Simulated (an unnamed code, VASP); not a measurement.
# LiSi16: VASP beside the unnamed code

The input INCAR:

```
  PREC = Accurate
  ENCUT = 520
  EDIFF = 1E-7
  ISMEAR = -1
  SIGMA = 0.05
  LREAL = Auto
  LASPH = True
  NELM = 150
  ALGO = Normal
  ISIF = 2
  LWAVE = False
  LCHARG = False
  ISPIN = 2
  MAGMOM = 0 0 0 0 0 0 0 0 0 0 0 0 0 0 0 0 1
  LORBIT = 11
  GGA = PS
  IBRION = 2
  NSW = 45
  EDIFFG = -0.08
  KPAR = 2
```

Contents of KPOINTS:

```
regular mesh
0
Gamma
  2 2 2
```

The input POSCAR:

```
LiSi16
1.0
    0.0000000000      5.4300000000      5.4300000000
    5.4300000000      0.0000000000      5.4300000000
    5.4300000000      5.4300000000      0.0000000000
Si Li
16 1
Direct
    0.0000000000      0.0000000000      0.0000000000
    0.1250000000      0.1250000000      0.1250000000
    0.0000000000      0.0000000000      0.5000000000
    0.1250000000      0.1250000000      0.6250000000
    0.0000000000      0.5000000000      0.0000000000
    0.1250000000      0.6250000000      0.1250000000
    0.0000000000      0.5000000000      0.5000000000
    0.1250000000      0.6250000000      0.6250000000
    0.5000000000      0.0000000000      0.0000000000
    0.6250000000      0.1250000000      0.1250000000
    0.5000000000      0.0000000000      0.5000000000
    0.6250000000      0.1250000000      0.6250000000
    0.5000000000      0.5000000000      0.0000000000
    0.6250000000      0.6250000000      0.1250000000
    0.5000000000      0.5000000000      0.5000000000
    0.6250000000      0.6250000000      0.6250000000
    0.3661988000      0.3774692000      0.3855525000
```

Input for the unnamed code:

```yaml
accuracy: low
crystal:
  lattice:
    - [0.0, 5.43, 5.43]
    - [5.43, 0.0, 5.43]
    - [5.43, 5.43, 0.0]
  atoms:
    - { symbol: Si, position: [0.0, 0.0, 0.0] }
    - { symbol: Si, position: [0.125, 0.125, 0.125] }
    - { symbol: Si, position: [0.0, 0.0, 0.5] }
    - { symbol: Si, position: [0.125, 0.125, 0.625] }
    - { symbol: Si, position: [0.0, 0.5, 0.0] }
    - { symbol: Si, position: [0.125, 0.625, 0.125] }
    - { symbol: Si, position: [0.0, 0.5, 0.5] }
    - { symbol: Si, position: [0.125, 0.625, 0.625] }
    - { symbol: Si, position: [0.5, 0.0, 0.0] }
    - { symbol: Si, position: [0.625, 0.125, 0.125] }
    - { symbol: Si, position: [0.5, 0.0, 0.5] }
    - { symbol: Si, position: [0.625, 0.125, 0.625] }
    - { symbol: Si, position: [0.5, 0.5, 0.0] }
    - { symbol: Si, position: [0.625, 0.625, 0.125] }
    - { symbol: Si, position: [0.5, 0.5, 0.5] }
    - { symbol: Si, position: [0.625, 0.625, 0.625] }
    - { symbol: Li, position: [0.3661988, 0.3774692, 0.3855525], spin: 1.0 }
magnetization:
  spin_polarized: true
basis:
  ecutwfc: 420.0
kpoints:
  mp_grid: { grid: [2, 2, 2] }
hamiltonian:
  xc: pbesol
  pseudopotentials: { kind: paw, paw: { folder: soft_1 } }
scf:
  occupations: { method: fermi_dirac, width: 0.05 }
  lower_state_search: "off"
relax:
  f_tol: 0.08
  max_steps: 25
  adjacent_minimum: "off"
```

Alike in both runs: task relaxation of the atoms; functional PBEsol; k mesh 2 × 2 × 2; occupations fermi-dirac, width 0.05 eV; collinear spin.

```csv
,VASP,unnamed code
version,VASP 6.6.1,unnamed code
potentials or method,"VASP PAW PBE potentials, release 64 (Si, Li_sv)","scalar-relativistic, plane waves, PAW"
plane-wave cutoff (eV),520,420
valence electrons in the cell,67,67
```

```tsv
	VASP	unnamed code	unnamed code less VASP
net moment per atom (μB)	0.00	0.00	0.000
```

VASP's potentials were made for PBE, not for PBEsol, and the unnamed code warns of the same on its side. The unnamed code's warnings: seeded moment not kept.

The k mesh is coarse, so the values compare programs but aren't converged. Noted on VASP's run: the cutoff is under 1.25 times that of the potentials, so the pressure is a little rough.

Cost of the runs:

- unnamed code: 43 s of wall time on 1 thread of an Arm Neoverse V1, started by `dft run input.yaml --threads 1 --pin off --max-ram 3072MiB --backend cpu --events-out ev --progress --plain --runs-dir out`.

Each run was timed once on a host shared with other jobs, which can slow it. The unnamed code's time covers its whole relaxation, of 3 steps. The unnamed code was a development build. These times show the scale of the cost.
